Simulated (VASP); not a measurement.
Set up this calculation in VASP 6.6.1, as the native input.

```
Task                   : single point
Functional             : PBE
Potentials or basis    : VASP PAW PBE potentials, release 64 (Ni, Se, Na_pv)
Cutoff                 : 520 eV
k mesh                 : 2 × 2 × 1
Occupations            : fermi-dirac, width 0.02 eV
Spin                   : collinear spin, ferromagnetic start
Starting moments       : [0.8, 0.8, 0.8, 0.8, 0.8, 0.8, 0.8, 0.8, 0.0, 0.0, 0.0, 0.0, 0.0, 0.0, 0.0, 0.0, 1.0] μB
Dipole correction      : no
Further INCAR settings : LREAL = Auto; ALGO = Normal; EDIFF = 1e-07; NBANDS = 86
```

The structure of NaNi8Se8 (a cell with a defect) lies in POSCAR:

```
NaNi8Se8
1.0
   -1.8300000000      3.1696530000      5.3300000000
    3.6600000000      0.0000000000      5.3300000000
    3.6600000000      6.3393060000      0.0000000000
Ni Se Na
8 8 1
Direct
    0.0362668481     -0.0522675312     -0.0080886881
    0.2431832228      0.2477686482      0.8631737507
    0.0164628447     -0.0041394909      0.5247822681
    0.2292113213      0.2590449540      0.4007534289
    0.4711913341      0.4730321732      0.2862730822
    0.7360913664      0.7793497081      0.0928555891
    0.4751535378      0.4890487423      0.7844755611
    0.7643817143      0.7841139295      0.5871334674
    0.3188667282      0.8931199958      0.1915877714
    0.2106224425      0.5102125748      0.0839837860
    0.2998172985      0.9682109166      0.6879305208
    0.2031236962      0.5498454738      0.5729598153
    0.7391678961      0.4606667499      0.4886251656
    0.7011652715      0.0284836208      0.2891388733
    0.7878960729      0.5345911508      0.8784532788
    0.7147759859      0.0579141087      0.8105223694
    0.9337123187      0.2884998755      0.1851510598
```

One way to write it, as run:

INCAR

```
SYSTEM = NaNi8Se8
PREC = Accurate ; ENCUT = 520
EDIFF = 1E-7 ; ISMEAR = -1
SIGMA = 0.02 ; LREAL = Auto
LASPH = .True. ; NELM = 150
ALGO = Normal ; ISIF = 2
LWAVE = .False. ; LCHARG = .False.
ISPIN = 2 ; MAGMOM = 0.8 0.8 0.8 0.8 0.8 0.8 0.8 0.8 0 0 0 0 0 0 0 0 1
LORBIT = 11 ; LMAXMIX = 4
GGA = PE ; NBANDS = 86
```

KPOINTS

```
Automatic mesh
0
Gamma
  2 2 1
  0 0 0
```

Potentials or basis: VASP PAW PBE potentials, release 64 (Ni, Se, Na_pv).

Command:

```sh
$ cat potpaw_PBE.64/Ni/POTCAR potpaw_PBE.64/Se/POTCAR potpaw_PBE.64/Na_pv/POTCAR > POTCAR
$ mpirun -np 1 vasp_std > vasp.out
```

Results of the run:

- Pressure: 11.7 GPa
- Largest force: 0.065 eV/Å
- Net moment: 0.00 μB per cell
- Valence electrons inside the program's atomic spheres: Ni 9.29, 9.30, 9.32, 9.41, 9.37 (each value once); Se 3.85, 3.87, 3.88, 3.84 (each value once); Na 6.22

Caveat: the k points lie up to 0.91 Å⁻¹ apart, too coarse for converged energies, forces and pressures; the moments typed at the start vanished in this run.

Run time: 17 min on 1 thread of Intel(R) Xeon(R) Processor (Emerald Rapids) (shared host), peak memory 0.51 GiB.
